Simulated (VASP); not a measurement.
# S: relaxation of cell and atoms with PBEsol

The system is S.

```
CELL_PARAMETERS angstrom
0.00000 1.55419 1.55419
1.55419 0.00000 1.55419
1.55419 1.55419 0.00000
ATOMIC_POSITIONS crystal
S 0.00000 0.00000 0.00000
```

This isn't the form of S at room conditions, which is orthorhombic, of S8 rings.

```json
{
  "Program": "VASP 6.6.1",
  "Task": "relaxation of cell and atoms",
  "Functional": "PBEsol",
  "Potentials or basis": "VASP PAW PBE potentials, release 64 (S)",
  "Cutoff": "500 eV",
  "k mesh": "20 × 20 × 20",
  "Occupations": "fermi-dirac, width 0.08 eV",
  "Spin": "no spin polarisation",
  "Target pressure": "250 GPa",
  "Dipole correction": "no",
  "Further INCAR settings": "ALGO = Normal; EDIFF = 1e-07; IBRION = 2; EDIFFG = -0.005; NSW = 60; ISIF = 3"
}
```

```json
{
  "Relaxed volume": "7.52 Å³/atom",
  "Relaxed cell": "a = 2.199 Å, b = 2.199 Å, c = 2.199 Å, α = 60.00°, β = 60.00°, γ = 60.00°",
  "Space group after relaxing (to 0.1 Å)": "Fm-3m (No. 225)",
  "Energy change on relaxing (the run minimises the enthalpy)": "-13.5 meV/atom",
  "Ionic steps": "3",
  "Pressure after relaxing": "250.0 GPa",
  "Band gap on the k mesh": "zero (bands 3 and 4 overlap by 17.93 eV)"
}
```

The path:
```tsv
step	energy change (eV)	largest force (eV/Å)	pressure (GPa)	volume (Å³)
1	0.0000	0.0000	250.95	7.51
2	-0.0753	0.0000	245.62	7.56
3	-0.0135	0.0000	250.00	7.52
```

Final structure:
```
CELL_PARAMETERS angstrom
0.00000 1.55479 1.55479
1.55479 0.00000 1.55479
1.55479 1.55479 0.00000
ATOMIC_POSITIONS crystal
S 0.00000 0.00000 0.00000
```

Levels at points of the mesh, in eV from the Fermi level:
```
           k point  band 1  band 2  band 3  band 4  band 5  band 6  band 7
(0.00, 0.00, 0.00)  -27.56    9.84    9.84    9.84   12.30   12.30   12.30
(0.50, 0.00, 0.00)  -17.22  -16.41    6.12    6.12   10.79   10.79   14.68
(0.50, 0.50, 0.00)  -14.11  -12.47   -1.51   -1.51    1.04    4.96   31.75
```

Run time: 11 s on 1 thread of Intel Xeon 8481C, on a shared host, peak memory 0.12 GiB.

Caveat: the cell is relaxed towards a set pressure, so the run minimises the enthalpy, not the energy; the PAW data sets were made with another functional, which shifts forces and pressure a little.
